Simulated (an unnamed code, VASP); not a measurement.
# SnO: VASP beside the unnamed code

```
Sn O
1.0
     3.62631    0.00000    0.00000
     0.00000    3.62631    0.00000
     0.00000    0.00000    4.81030
Sn O
2 2
Direct
  0.00000 0.50000 0.24253
  0.50000 0.00000 0.75747
  0.00000 0.00000 0.00000
  0.50000 0.50000 0.00000
```

Alike in both runs: task single point; functional PBEsol; k mesh 12 × 12 × 10; occupations gaussian, width 0.15 eV; no spin polarisation.

|  | VASP | unnamed code |
| --- | --- | --- |
| version | VASP 6.6.1 | unnamed code |
| potentials or method | VASP PAW PBE potentials, release 64 (Sn_d, O) | scalar-relativistic, plane waves, PAW |
| plane-wave cutoff (eV) | 520 | 520 |
| valence electrons in the cell | 40 | 40 |

The unnamed code gave:

- gap on the k mesh at the Fermi level (eV): none
- pressure (GPa): 10.8
- traceless stress, the component that is largest in VASP (GPa): -4.94
- rms of the force components (eV/Å): 0.434

Q: Which values does VASP return?

A: gap on the k mesh at the Fermi level (eV): none; pressure (GPa): 11.2; traceless stress, the component that is largest in VASP (GPa): -4.91; rms of the force components (eV/Å): 0.481.

VASP's potentials were made for PBE, not for PBEsol. Atom by atom the forces differ by 0.046 eV/Å (rms over components). A gap of «none» marks a metal or a gap that the smearing closes.

Run times:

|  | VASP | unnamed code |
| --- | --- | --- |
| wall time | not given | 17 s |
| run on | 1 core | 1 thread |
| processor | Intel Xeon 6975P-C (Granite Rapids) | Intel Xeon Platinum 8259CL (Skylake/Cascade Lake) |
| launch command | `mpirun -np 1 vasp_std > vasp.out` | `dft run input.yaml --threads 1 --pin off --max-ram 2048MiB --backend cpu --events-out ev --progress --plain --runs-dir out` |

Each time is that of a single run on a host shared with other jobs, which can slow it. A run may also have computed things that aren't shown. The unnamed code was a development build. These times show the scale of the cost.
